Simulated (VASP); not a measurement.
A run of VASP 6.6.1 is set up as follows.

INCAR

```
SYSTEM = HgTe
PREC = Accurate
ENCUT = 520
EDIFF = 1E-6
ISMEAR = 0
SIGMA = 0.02
LREAL = .False.
LASPH = .True.
NELM = 100
ALGO = Normal
ISIF = 2
LWAVE = .False.
LCHARG = .False.
GGA = PE
NBANDS = 36
```

The input KPOINTS:

```
regular mesh
0
Gamma
  1 1 1
  0 0 0
```

The input POSCAR:

```
HgTe
1.0
    4.6424429264      0.0059962511     -0.0007900577
   -2.3160285574      3.9718876761     -0.0128835687
   -0.0017688822     -0.0343290411     10.3483959056
Hg Te
3 3
Direct
    0.2920638526      0.2804832855     -0.0052256170
   -0.0067127915      0.6882725867      0.6532619996
    0.7269363640     -0.0221242107      0.3383654017
    0.4869528383      0.4755015998      0.4779970441
   -0.0017552248      0.5183156589      0.1756623985
    0.4991542618     -0.0173562254      0.8372897504
```

Potentials or basis: VASP PAW PBE potentials, release 64 (Hg, Te).

Launch:

```console
$ cat potpaw_PBE.64/Hg/POTCAR potpaw_PBE.64/Te/POTCAR > POTCAR
$ mpirun -np 1 vasp_gam > vasp.out
```

Question: What does it give for the largest force?

Answer: 2.986 eV/Å.

Question: Predict the pressure.

Answer: 21.4 GPa.

Stress tensor (GPa, compression positive):
```
23.40 -0.48 -0.41
-0.48 24.33 -1.32
-0.41 -1.32 16.56
```

Caveat: the k points lie up to 1.57 Å⁻¹ apart; forces of over 1 eV/Å act on the atoms, so gaps and moduli don't describe the material at rest.

The PBE single point behind this (6 atoms in its input) took 36 s on one MPI rank of Intel Xeon 8259CL. The host was shared with other jobs, which can slow a run.
